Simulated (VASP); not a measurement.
# SnO2 (P4_2/mnm) in VASP: notebook

SnO2 is run at these levels: PBE; tasks: relaxation of shape and atoms at fixed volume.

Program: VASP 6.6.1. These are calculated values, not measurements. Logs are shortened: lines on timing, memory, paths and dates and some standing lists are left out, and cuts for length are marked.

### Step 1. The cell of the first run

Symmetry: P4_2/mnm, No. 136, tetragonal system. The conventional cell has a = 4.593 Å, b = 4.593 Å, c = 3.147 Å, α = 90.00°, β = 90.00°, γ = 90.00°. Sn (site symmetry mmm) has 6 O at 1.98 to 2.02 Å within 2.6 Å. O (site symmetry m2m) has 3 Sn at 1.98 to 2.02 Å and 1 O at 2.53 Å within 2.6 Å.

### Step 2. Relaxation of shape and atoms at fixed volume, PBE (11.07 Å³/atom)

The input, INCAR:

```
SYSTEM = SnO2
ALGO     = Normal         ! electronic algorithm
EDIFF    = 1E-6           ! SCF threshold, eV
EDIFFG   = -0.01          ! ionic threshold
ENCUT    = 600            ! plane-wave cutoff, eV
GGA      = PE             ! functional
IBRION   = 2              ! ionic algorithm
ISIF     = 4              ! what is computed and relaxed
ISMEAR   = 0              ! smearing method
LASPH    = .TRUE.         ! aspherical terms in the spheres
LCHARG   = .FALSE.        ! write CHGCAR
LREAL    = .FALSE.        ! projectors in reciprocal space
LWAVE    = .FALSE.        ! write WAVECAR
NELM     = 60             ! most SCF steps
NSW      = 50             ! ionic steps
PREC     = Accurate       ! precision mode
SIGMA    = 0.02           ! smearing width, eV
```

The input, KPOINTS:

```
k-points
0
G
  6 6 8
  0 0 0
```

The input, POSCAR:

```
SnO2
1.0
    4.5932434125      0.0000000000      0.0000000000
    0.0000000000      4.5932434125      0.0000000000
    0.0000000000      0.0000000000      3.1474581819
Sn O
2 4
Direct
    0.0000000000      0.0000000000      0.0000000000
    0.5000000000      0.5000000000      0.5000000000
    0.3053547910      0.3053547910      0.0000000000
    0.1946452090      0.8053547910      0.5000000000
    0.6946452090      0.6946452090      0.0000000000
    0.8053547910      0.1946452090      0.5000000000
```

Potentials or basis: VASP PAW PBE potentials, release 64 (Sn_d, O).

Run with:

```
> cat potpaw_PBE.64/Sn_d/POTCAR potpaw_PBE.64/O/POTCAR > POTCAR
> mpirun -np 1 vasp_std > vasp.out
```

OUTCAR:

```text
SYSTEM = SnO2
   EDIFF = 1E-6
   EDIFFG = -0.01
   ENCUT = 600
   GGA = PE
   IBRION = 2
   ISIF = 4
   ISMEAR = 0
   LASPH = .TRUE.
   LREAL = .FALSE.
   NELM = 60
   NSW = 50
   PREC = Accurate

 ion  position               nearest neighbor table
   1  0.000  0.000  0.000-   3 1.98   5 1.98   4 2.02   6 2.02   4 2.02   6 2.02   2 3.61   2 3.61
                             2 3.61   2 3.61   2 3.61   2 3.61   2 3.61   2 3.61
   2  0.500  0.500  0.500-   4 1.98   6 1.98   5 2.02   3 2.02   3 2.02   5 2.02   1 3.61   1 3.61
                             1 3.61   1 3.61   1 3.61   1 3.61   1 3.61   1 3.61
   3  0.305  0.305  0.000-   1 1.98   2 2.02   2 2.02
   4  0.195  0.805  0.500-   2 1.98   1 2.02   1 2.02
   5  0.695  0.695  0.000-   1 1.98   2 2.02   2 2.02
   6  0.805  0.195  0.500-   2 1.98   1 2.02   1 2.02

  LATTYP: Found a simple tetragonal cell.
 ALAT       =     4.5932434125
 C/A-ratio  =     0.6852365310

  Lattice vectors:

 A1 = (   4.5932434125,   0.0000000000,   0.0000000000)
 A2 = (   0.0000000000,   4.5932434125,   0.0000000000)
 A3 = (   0.0000000000,   0.0000000000,   3.1474581819)

Analysis of symmetry for initial positions (statically):
=====================================================================
 Subroutine PRICEL returns:
 Original cell was already a primitive cell.

 Routine SETGRP: Setting up the symmetry group for a
 simple tetragonal supercell.

 Subroutine GETGRP returns: Found 16 space group operations
 (whereof  8 operations were pure point group operations)
 out of a pool of 16 trial point group operations.

The static configuration has the point symmetry D_2h.
 The point group associated with its full space group is D_4h.

Analysis of symmetry for dynamics (positions and initial velocities):
=====================================================================
 Subroutine PRICEL returns:
 Original cell was already a primitive cell.

 Routine SETGRP: Setting up the symmetry group for a
 simple tetragonal supercell.

 Subroutine GETGRP returns: Found 16 space group operations
 (whereof  8 operations were pure point group operations)
 out of a pool of 16 trial point group operations.

The dynamic configuration has the point symmetry D_2h.
 The point group associated with its full space group is D_4h.

 Subroutine INISYM returns: Found 16 space group operations
 (whereof  8 operations are pure point group operations),
 and found     1 'primitive' translations

----------------------------------------------------------------------------------------

                                     Primitive cell

  volume of cell :      66.4047

  direct lattice vectors                    reciprocal lattice vectors
     4.593243412  0.000000000  0.000000000     0.217711083  0.000000000  0.000000000
     0.000000000  4.593243412  0.000000000     0.000000000  0.217711083  0.000000000
     0.000000000  0.000000000  3.147458182     0.000000000  0.000000000  0.317716691

  length of vectors
     4.593243412  4.593243412  3.147458182     0.217711083  0.217711083  0.317716691

  position of ions in fractional coordinates (direct lattice)
     0.000000000  0.000000000  0.000000000
     0.500000000  0.500000000  0.500000000
     0.305354791  0.305354791  0.000000000
     0.194645209  0.805354791  0.500000000
     0.694645209  0.694645209  0.000000000
     0.805354791  0.194645209  0.500000000

  ion indices of the primitive-cell ions
   primitive index   ion index
                 1           1
                 2           2
                 3           3
                 4           4
                 5           5
                 6           6

----------------------------------------------------------------------------------------

 KPOINTS: k-points

Automatic generation of k-mesh.
 Grid dimensions read from file:
 generate k-points for:    6    6    8

 Generating k-lattice:

  Cartesian coordinates                     Fractional coordinates (reciprocal lattice)
     0.036285181  0.000000000  0.000000000     0.166666667  0.000000000  0.000000000
     0.000000000  0.036285181  0.000000000     0.000000000  0.166666667  0.000000000
     0.000000000  0.000000000  0.039714586     0.000000000  0.000000000  0.125000000

  Length of vectors
     0.036285181  0.036285181  0.039714586

  Shift w.r.t. Gamma in fractional coordinates (k-lattice)
     0.000000000  0.000000000  0.000000000

 Subroutine IBZKPT returns following result:
 ===========================================

 Found     50 irreducible k-points:

 Following reciprocal coordinates:
            Coordinates               Weight
  0.000000  0.000000  0.000000      1.000000
  0.166667  0.000000  0.000000      4.000000
  0.333333  0.000000  0.000000      4.000000
  0.500000  0.000000  0.000000      2.000000
  0.166667  0.166667  0.000000      4.000000
  0.333333  0.166667  0.000000      8.000000
[... 16 lines left out ...]
  0.333333  0.000000  0.250000      8.000000
  0.500000  0.000000  0.250000      4.000000
 [... further k-points ...]
   k-points           NKPTS =     50   k-points in BZ     NKDIM =     50   number of bands    NBANDS=     31
   number of dos      NEDOS =    301   number of ions     NIONS =      6
   total plane-waves  NPLWV =  44800
   dimension x,y,z NGX =    40 NGY =   40 NGZ =   28
   dimension x,y,z NGXF=    80 NGYF=   80 NGZF=   56
   ions per type =               2   4
   NGX,Y,Z   is equivalent  to a cutoff of  14.48, 14.48, 14.79 a.u.
   NGXF,Y,Z  is equivalent  to a cutoff of  28.95, 28.95, 29.58 a.u.
 SYSTEM =  SnO2
   PREC   = accura    normal or accurate (medium, high low for compatibility)
   ISTART =      0    job   : 0-new  1-cont  2-samecut
   ICHARG =      2    charge: 1-file 2-atom 10-const
   ISPIN  =      1    spin polarized calculation?
   LNONCOLLINEAR =      F non collinear calculations
   LSORBIT =      F    spin-orbit coupling
   LASPH  =      T    aspherical Exc in radial PAW
   ENCUT  =  600.0 eV  44.10 Ry    6.64 a.u.   9.17  9.17  6.29*2*pi/ulx,y,z
   NELM   =     60;   NELMIN=  2; NELMDL= -5     # of ELM steps
   EDIFF  = 0.1E-05   stopping-criterion for ELM
   LREAL  =      F    real-space projection
   EDIFFG = -.1E-01   stopping-criterion for IOM
   NSW    =     50    number of steps for IOM
   IBRION =      2    ionic relax: 0-MD 1-quasi-New 2-CG
   NFREE  =      1    steps in history (QN), initial steepest desc. (CG)
   ISIF   =      4    stress and relaxation
   ISYM   =      2    0-nonsym 1-usesym 2-fastsym
   POTIM  = 0.5000    time-step for ionic-motion
   TEBEG  =    0.0;   TEEND  =   0.0 temperature during run
   PSTRESS=    0.0 pullay stress
   NELECT =      52.0000    total number of electrons
   NUPDOWN=      -1.0000    fix difference up-down
   EMIN   =  10.00;   EMAX   =-10.00  energy-range for DOS
   EFERMI =   0.00;   METHOD = LEGACY
   ISMEAR =     0;   SIGMA  =   0.02  broadening in eV -4-tet -1-fermi 0-gaus
   EFERMI_NEDOS =   21; number of points for ismear=-14 and -15
   IALGO  =     38    algorithm
   IMIX   =      4    mixing-type and parameters
     AMIX     =   0.40;   BMIX     =  1.00
     AMIX_MAG =   1.60;   BMIX_MAG =  1.00
  volume/ion in A,a.u.               =      11.07        74.69
  Fermi-wavevector in a.u.,A,eV,Ry     =   1.508955  2.851512 30.979724  2.276945
  Thomas-Fermi vector in A             =   2.619341
   LORBIT       =      0    0 simple, 1 ext, 2 COOP (PROOUT), +10 PAW based schemes
   GGA     = PE    functional components
   LHFCALC =     F    Hartree Fock is set to
   AEXX    =    0.0000 exact exchange contribution
   IVDW    =     0    specifies the selected vdW correction
   LEPSILON=     F    determine dielectric tensor
   LRPA    =     F    only Hartree local field effects (RPA)
 conjugate gradient relaxation of ions
 non-spin polarized calculation
 Gauss-broadening in eV      SIGMA  =   0.02
  energy-cutoff  :      600.00
  volume of cell :       66.40
 maximum number of plane-waves:      2232
 NGX is ok and might be reduce to    40

--------------------------------------- Ionic step        1  -------------------------------------------

 number of electron      52.0000003 magnetization

 Free energy of the ion-electron system (eV)
  ---------------------------------------------------
  ext. energy  EPLUGINS =         0.00000000
  ---------------------------------------------------
  free energy    TOTEN  =       -36.52332192 eV

  energy without entropy =      -36.52332192  energy(sigma->0) =      -36.52332192

------------------------ aborting loop because EDIFF is reached ----------------------------------------

  FORCE on cell =-STRESS in cart. coord.  units (eV):
  Direction    XX          YY          ZZ          XY          YZ          ZX
  --------------------------------------------------------------------------------------
  -------------------------------------------------------------------------------------
  Total       12.4498267     12.4498267     13.4787219     -0.0000000      0.0000000      0.0000000
  in kB      300.3827565    300.3827565    325.2073884     -0.0000000      0.0000000      0.0000000
  external PRESSURE =     308.6576338 kB  Pullay stress =       0.0000000 kB
[... 145 lines left out ...]
  energy  without entropy=      -36.5263190377  energy(sigma->0) =      -36.52631904

--------------------------------------- Ionic step        5  -------------------------------------------

 number of electron      52.0000010 magnetization

 Free energy of the ion-electron system (eV)
  ---------------------------------------------------
  ext. energy  EPLUGINS =         0.00000000
  ---------------------------------------------------
  free energy    TOTEN  =       -36.52634789 eV

  energy without entropy =      -36.52634789  energy(sigma->0) =      -36.52634789

 E-fermi :   7.2069     XC(G=0): -11.6737

 val. band max:        7.0498822362   @ k =   0.0000   0.0000   0.0000
 cond. band min:       9.1219549940   @ k =   0.0000   0.0000   0.0000
 fundamental gap:      2.0720727579
 Fermi energy:         7.2068831240

 k-point     1 :       0.0000    0.0000    0.0000
  band No.  band energies     occupation
      1     -14.2003      2.00000
      2     -13.2001      2.00000
      3     -12.8760      2.00000
      4     -12.8302      2.00000
      5     -12.8045      2.00000
      6     -12.8045      2.00000
[... 805 lines left out ...]
     30      16.2110      0.00000
     31      17.4045      0.00000

 [... further k-points ...]

------------------------ aborting loop because EDIFF is reached ----------------------------------------

  FORCE on cell =-STRESS in cart. coord.  units (eV):
  Direction    XX          YY          ZZ          XY          YZ          ZX
  --------------------------------------------------------------------------------------
  -------------------------------------------------------------------------------------
  Total       12.6590612     12.6590612     12.6528420      0.0000000      0.0000000      0.0000000
  in kB      305.4310553    305.4310553    305.2810000      0.0000000      0.0000000      0.0000000
  external PRESSURE =     305.3810368 kB  Pullay stress =       0.0000000 kB
[... 21 lines left out ...]
  FREE ENERGIE OF THE ION-ELECTRON SYSTEM (eV)
  ---------------------------------------------------
  free  energy   TOTEN  =       -36.5263478889 eV

  energy  without entropy=      -36.5263478889  energy(sigma->0) =      -36.52634789

 reached required accuracy - stopping structural energy minimisation
```

It took 13 min on 1 thread of Intel Xeon 8259CL, shared host; peak memory 0.24 GiB.

Results:

| Quantity | Value |
| --- | --- |
| Free energy | -36.5263 eV |
| Energy gained by relaxing | 0.5 meV/atom |
| Ionic steps | 5 |
| Pressure after relaxing | 30.5 GPa |
| Band gap on the k mesh | 2.07 eV |

Forces in eV/Å, atoms in the order of the input:
```
Sn   0.000  0.000  0.000
Sn   0.000  0.000  0.000
O   -0.002 -0.002  0.000
O    0.002 -0.002  0.000
O    0.002  0.002  0.000
O   -0.002  0.002  0.000
```

Step by step:
```
step  energy change (eV)  largest force (eV/Å)  pressure (GPa)  volume (Å³)
   1              0.0000                0.1034           30.87        66.40
   2             -0.0019                0.1347           30.47        66.40
   3             -0.0026                0.0535           30.61        66.40
   4             -0.0030                0.0141           30.55        66.40
   5             -0.0030                0.0030           30.54        66.40
```

Final structure:
```
Sn O
1.0
     4.58012    0.00000    0.00000
     0.00000    4.58012    0.00000
     0.00000    0.00000    3.16552
Sn O
2 4
Cartesian
  0.0000 0.0000 0.0000
  2.2901 2.2901 1.5828
  1.3982 1.3982 0.0000
  0.8919 3.6882 1.5828
  3.1819 3.1819 0.0000
  3.6882 0.8919 1.5828
```

Levels at points of the mesh, in eV from the valence-band top:
```tsv
k point	band 23	band 24	band 25	band 26	band 27	band 28	band 29	band 30
(0.00, 0.00, 0.00)	-1.24	-0.81	-0.81	0.00	2.07	6.55	6.55	6.65
(0.50, 0.00, 0.00)	-1.21	-1.21	-0.64	-0.64	5.26	5.26	7.37	7.37
(0.50, 0.50, 0.00)	-1.34	-1.34	-0.91	-0.91	5.66	5.66	7.99	7.99
(0.00, 0.00, 0.50)	-1.87	-1.87	-1.35	-1.35	7.08	7.08	10.39	10.39
(0.50, 0.00, 0.50)	-1.20	-1.20	-0.55	-0.55	7.43	7.43	8.86	8.86
(0.50, 0.50, 0.50)	-0.99	-0.99	-0.87	-0.87	5.66	5.66	9.32	9.32
```

Caveat: spin-orbit coupling is left out, which moves the levels of the heavy elements.

### Step 3. Relaxation of shape and atoms at fixed volume, PBE (11.82 Å³/atom)

This run uses another cell than the first one, of 11.82 Å³/atom.

The input, INCAR:

```
SYSTEM = SnO2
ALGO = Normal
EDIFF = 1E-7
EDIFFG = -0.01
ENCUT = 600
GGA = PE
IBRION = 2
ISIF = 4
ISMEAR = 0
LASPH = .True.
LCHARG = .False.
LREAL = .False.
LWAVE = .False.
NELM = 100
NSW = 50
PREC = Accurate
SIGMA = 0.02
```

The input, KPOINTS:

```
k-points
0
Gamma
  6 6 8
  0 0 0
```

The input, POSCAR:

```
SnO2
1.0
    4.7173326372      0.0000000000      0.0000000000
    0.0000000000      4.7173326372      0.0000000000
    0.0000000000      0.0000000000      3.1875064307
Sn O
2 4
Direct
    0.0000000000      0.0000000000      0.0000000000
    0.5000000000      0.5000000000      0.5000000000
    0.3060051123      0.3060051123      0.0000000000
    0.1939948877      0.8060051123      0.5000000000
    0.6939948877      0.6939948877      0.0000000000
    0.8060051123      0.1939948877      0.5000000000
```

Potentials or basis: VASP PAW PBE potentials, release 64 (Sn_d, O).

Run with:

```
> cat potpaw_PBE.64/Sn_d/POTCAR potpaw_PBE.64/O/POTCAR > POTCAR
> mpirun -np 1 vasp_std > vasp.out
```

It took 13 min on 1 thread of Intel Xeon 8259CL, shared host; peak memory 0.24 GiB.

It converged, with:

```yaml
Free_energy: -37.1351 eV
Energy_gained_by_relaxing: 0.6 meV/atom
Ionic_steps: 4
Pressure_after_relaxing: 12.8 GPa
Largest_force_after_relaxing: 0.008 eV/Å
Band_gap_on_the_k_mesh: 1.30 eV
```

Forces in eV/Å, atoms in the order of the input:
```
Sn   0.000  0.000  0.000
Sn   0.000  0.000  0.000
O    0.006  0.006  0.000
O   -0.006  0.006  0.000
O   -0.006 -0.006  0.000
O    0.006 -0.006  0.000
```

Stress tensor (GPa, compression positive):
```
12.73  0.00  0.00
 0.00 12.73  0.00
 0.00  0.00 12.82
```

The path:
```csv
step,energy change (eV),largest force (eV/Å),pressure (GPa),volume (Å³)
1,0.0000,0.1195,13.17,70.93
2,-0.0030,0.0684,12.70,70.93
3,-0.0032,0.0333,12.78,70.93
4,-0.0034,0.0079,12.76,70.93
```

Final structure:
```yaml
crystal:
  lattice:
    - [4.70495, 0.00000, 0.00000]
    - [0.00000, 4.70495, 0.00000]
    - [0.00000, 0.00000, 3.20431]
  atoms:
    - { symbol: Sn, position: [0.00000, 0.00000, 0.00000] }
    - { symbol: Sn, position: [0.50000, 0.50000, 0.50000] }
    - { symbol: O, position: [0.30550, 0.30550, 0.00000] }
    - { symbol: O, position: [0.19450, 0.80550, 0.50000] }
    - { symbol: O, position: [0.69450, 0.69450, 0.00000] }
    - { symbol: O, position: [0.80550, 0.19450, 0.50000] }
```

Levels at points of the mesh, in eV from the valence-band top:
```tsv
k point	band 24	band 25	band 26	band 27	band 28	band 29
(0.00, 0.00, 0.00)	-0.78	-0.78	0.00	1.30	6.17	6.29
(0.50, 0.00, 0.00)	-1.22	-0.62	-0.62	4.52	4.52	7.07
(0.50, 0.50, 0.00)	-1.35	-0.89	-0.89	4.93	4.93	7.55
(0.00, 0.00, 0.50)	-1.69	-1.26	-1.26	6.27	6.27	9.85
(0.50, 0.00, 0.50)	-1.11	-0.67	-0.67	6.57	6.57	8.20
(0.50, 0.50, 0.50)	-0.95	-0.83	-0.83	4.92	4.92	8.98
```

Caveat: spin-orbit coupling is left out, which moves the levels of the heavy elements.
